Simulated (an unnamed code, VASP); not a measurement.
## GaAs in VASP and in the unnamed code

```
Ga As
1.0
     4.24976    0.00000    0.00000
    -2.12488    3.68040    0.00000
     0.00000    0.00000    5.77324
Ga As
2 2
Direct
  0.33333 0.66667 0.25000
  0.66667 0.33333 0.75000
  0.66667 0.33333 0.25000
  0.33333 0.66667 0.75000
```

Alike in both runs: task single point; functional PBE-based global hybrid with a share of 0.05 of exact exchange; k mesh 6 × 6 × 2; occupations fermi-dirac, width 0.02 eV; no spin polarisation.

|  | VASP | unnamed code |
| --- | --- | --- |
| version | VASP 6.6.1 | unnamed code |
| potentials or method | VASP PAW PBE potentials, release 64 (Ga_d, As) | plane waves |
| plane-wave cutoff (eV) | 520 | 420 |
| valence electrons in the cell | 36 | 56 |

```tsv
	VASP	unnamed code	unnamed code less VASP
pressure (GPa)	2.3	2.2	-0.12
traceless stress, the component that is largest in VASP (GPa)	2.20	2.24	+0.043
```

VASP's potentials were made for PBE, not for PBE-based global hybrid. With one functional, cell and mesh, what is left measures potentials, basis and numerics. VASP's potentials hold 36 valence electrons a cell and the unnamed code's 56, so a difference there can come from the potentials and not from the codes. The unnamed code's warnings: filled band counts differ across k points, stress exchange threshold loose, stress scf threshold loose.

The k mesh is coarse, so the values compare programs but aren't converged.

Cost of the runs:

- unnamed code: 31 s of wall time on 4 threads of an Arm Neoverse N1, started by `dft run input.yaml --threads 4 --pin off --max-ram 3686MiB --backend cpu --events-out ev --progress --plain --runs-dir out`.

Each run was timed once on a shared host, so it is rough. A run may also have computed things that aren't shown. The unnamed code was a development build.
